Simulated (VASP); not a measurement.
Here is a VASP 6.6.1 calculation.

INCAR

```
  AGGAC = 1.0
  AGGAX = 1.0
  ALDAC = 0.0
  ALDAX = 1.0
  ALGO = Normal
  EDIFF = 1E-7
  ENCUT = 520
  GGA = B5
  ISIF = 2
  ISMEAR = -1
  LASPH = True
  LCHARG = True
  LELF = True
  LREAL = False
  LVHAR = True
  LWAVE = False
  NBANDS = 13
  NELM = 80
  PREC = Accurate
  SIGMA = 0.1
```

The input KPOINTS:

```
k-points
0
Gamma
  13 13 7
```

The input POSCAR:

```
Te
1.0
   -5.8235771019      5.4260919883      1.6119456153
    5.4260919883     -5.8235771019      1.6119456153
    4.2079532420      4.2079532420     -2.3399403287
Te
2
Direct
    0.0871075796      0.9128924204      0.0000000000
    0.6628924204      0.3371075796      0.5000000000
```

Potentials or basis: VASP PAW PBE potentials, release 64 (Te).

Command:

```bash
$ cat potpaw_PBE.64/Te/POTCAR > POTCAR
$ mpirun -np 1 vasp_std > vasp.out
```

(1) Predict the largest force.

(2) What does it give for the band gap on the k mesh?

(3) What does it give for the pressure?

Answers

(1) 0.011 eV/Å.

(2) zero (bands 6 and 7 overlap by 2.41 eV).

(3) 0.1 GPa.

Caveat: the PAW data sets were made with another functional, which shifts forces and pressure a little; spin-orbit coupling is left out, which moves the levels of the heavy elements.

Run time: the BLYP single point behind this (2 atoms in its input) needed 10 min (wall time) on one MPI rank of AMD EPYC 9R45 (Zen 5). The host was shared with other jobs, which can slow a run.
